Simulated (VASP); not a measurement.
Input of a VASP 6.6.1 run:

Contents of INCAR:

```
SYSTEM = HfB2
PREC = Accurate ; ENCUT = 520
EDIFF = 1E-6 ; ISMEAR = 0
SIGMA = 0.1 ; LREAL = .FALSE.
LASPH = .TRUE. ; NELM = 80
ALGO = Normal ; ISIF = 2
LWAVE = .FALSE. ; LCHARG = .FALSE.
GGA = PE ; NBANDS = 15
```

KPOINTS

```
Automatic mesh
0
G
  6 6 6
  0 0 0
```

Contents of POSCAR:

```
HfB2
1.0
    3.1400000900      0.0000000000      0.0000000000
   -1.5700000400      2.7193198400      0.0000000000
    0.0000000000      0.0000000000      3.4800000200
Hf B
1 2
Direct
    0.0000000000      0.0000000000      0.0000000000
    0.3333333300      0.6666666700      0.5000000000
    0.6666666700      0.3333333300      0.5000000000
```

Potentials or basis: VASP PAW PBE potentials, release 64 (Hf_pv, B).

Command:

```console
$ cat potpaw_PBE.64/Hf_pv/POTCAR potpaw_PBE.64/B/POTCAR > POTCAR
$ mpirun -np 1 vasp_std > vasp.out
```

(1) What does it give for the pressure?

(2) What does it give for the band gap on the k mesh?

## Answers

(1) 1.2 GPa.

(2) zero (bands 8 and 9 overlap by 1.15 eV).

Caveat: the k points lie up to 0.39 Å⁻¹ apart, too coarse for converged energies and pressures of a metal; spin-orbit coupling is left out, which moves the levels of the heavy elements.

The PBE single point behind this (3 atoms in its input) took 11 s of wall time on one MPI rank of Intel Xeon Platinum 8488C (Sapphire Rapids). The host was shared with other jobs.
